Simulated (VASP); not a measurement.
Write the native input for VASP 6.6.1 that does the following.

| Item | Value |
| --- | --- |
| Task | single point |
| Functional | PBE |
| Potentials or basis | VASP PAW PBE potentials, release 64 (Zr_sv, In_d, Se) |
| Cutoff | 500 eV |
| k mesh | 3 × 3 × 3 |
| Occupations | gaussian, width 0.15 eV |
| Spin | no spin polarisation |
| Dipole correction | no |
| Further INCAR settings | ALGO = Normal; EDIFF = 1e-06; NBANDS = 30 |

The structure of ZrInSe3 lies in POSCAR:

```
ZrInSe3
1.0
    5.6999823384      0.0000000000      0.0000000000
   -2.8499911692      4.9363295062      0.0000000000
    0.0000000000      0.0000000000      5.9576048716
Zr In Se
1 1 3
Direct
    0.0000000000      0.0000000000      0.0000000000
    0.0000000000      0.0000000000      0.5000000000
    0.4999850632      0.0000000000      0.0000000000
    0.0000000000      0.4999850632      0.0000000000
    0.5000149368      0.5000149368      0.0000000000
```

The cell was generated, and may not be a known phase.

One way to write it, as run:

INCAR

```
ALGO = Normal ; EDIFF = 1E-6
ENCUT = 500 ; GGA = PE
GGA_COMPAT = False ; ISIF = 2
ISMEAR = 0 ; LASPH = True
LCHARG = False ; LREAL = False
LWAVE = False ; NBANDS = 30
NELM = 120 ; PREC = Accurate
SIGMA = 0.15
```

KPOINTS

```
k-points
0
Gamma
  3 3 3
```

Potentials or basis: VASP PAW PBE potentials, release 64 (Zr_sv, In_d, Se).

The run is started by

```bash
$ cat potpaw_PBE.64/Zr_sv/POTCAR potpaw_PBE.64/In_d/POTCAR potpaw_PBE.64/Se/POTCAR > POTCAR
$ mpirun -np 1 vasp_std > vasp.out
```

Results of the run:

| Item | Value |
| --- | --- |
| Pressure | 0.1 GPa |
| Band gap on the k mesh | zero (an odd number of electrons rules out a gap without spin polarisation) |

Caveat: the k points lie up to 0.42 Å⁻¹ apart, too coarse for converged energies and pressures of a metal; spin-orbit coupling is left out, which moves the levels of the heavy elements; an odd number of electrons without spin polarisation forces a metal; a magnetic or distorted state may lie lower.

Run time: 26 s on 1 thread of Intel Xeon 8481C (shared host), peak memory 0.28 GiB.
